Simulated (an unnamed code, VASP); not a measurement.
Two plane-wave programs on CuNi2

```xyz
6
Lattice="4.2914 0.0000 0.0000 -2.1457 3.7165 0.0000 0.0000 0.0000 4.1221" Properties=species:S:1:pos:R:3 pbc="T T T"
Cu    0.0000    2.4777    2.0611
Cu    2.1457    1.2388    2.0611
Ni   -1.4305    2.4777    0.0000
Ni    2.8609    0.0000    0.0000
Ni    0.7152    1.2388    0.0000
Ni    0.0000    0.0000    2.0611
```

Alike in both runs: task single point; functional PBE; k mesh 6 × 6 × 4; occupations gaussian, width 0.1 eV; collinear spin.

|  | VASP | unnamed code |
| --- | --- | --- |
| version | VASP 6.6.1 | unnamed code |
| potentials or method | VASP PAW PBE potentials, release 64 (Cu, Ni) | scalar-relativistic, plane waves, PAW |
| plane-wave cutoff (eV) | 520 | 420 |
| valence electrons in the cell | 62 | 110 |

VASP gave:

- gap on the k mesh at the Fermi level (eV): none
- pressure (GPa): 4.6
- traceless stress, the component that is largest in VASP (GPa): -0.96
- rms of the force components (eV/Å): 0.102
- net moment per atom (μB): 0.27
- size of the moment on the site where the two differ most (μB): 0.35

Estimate the unnamed code's values.

gap on the k mesh at the Fermi level (eV): none; pressure (GPa): 4.4; traceless stress, the component that is largest in VASP (GPa): -0.97; rms of the force components (eV/Å): 0.102; net moment per atom (μB): 0.27; size of the moment on the site where the two differ most (μB): 0.38.

Site moments also hang on the region over which each program counts them. Atom by atom the forces differ by 0.000 eV/Å (rms over components). A gap of «none» marks a metal or a gap that the smearing closes. VASP's potentials hold 62 valence electrons a cell and the unnamed code's 110, so a difference there can come from the potentials and not from the codes.

The k mesh is coarse, so the values compare programs but aren't converged.

Time and hardware:

- unnamed code: 24 s of wall time on 4 threads of an Intel Xeon at 2.5 GHz (Skylake/Cascade Lake), started by `dft run input.yaml --threads 4 --pin off --max-ram 8192MiB --backend cpu --events-out ev --progress --plain --runs-dir out`.

Each time is that of a single run on a host shared with other jobs, which can slow it. A run may also have computed things that aren't shown. The unnamed code was a development build.
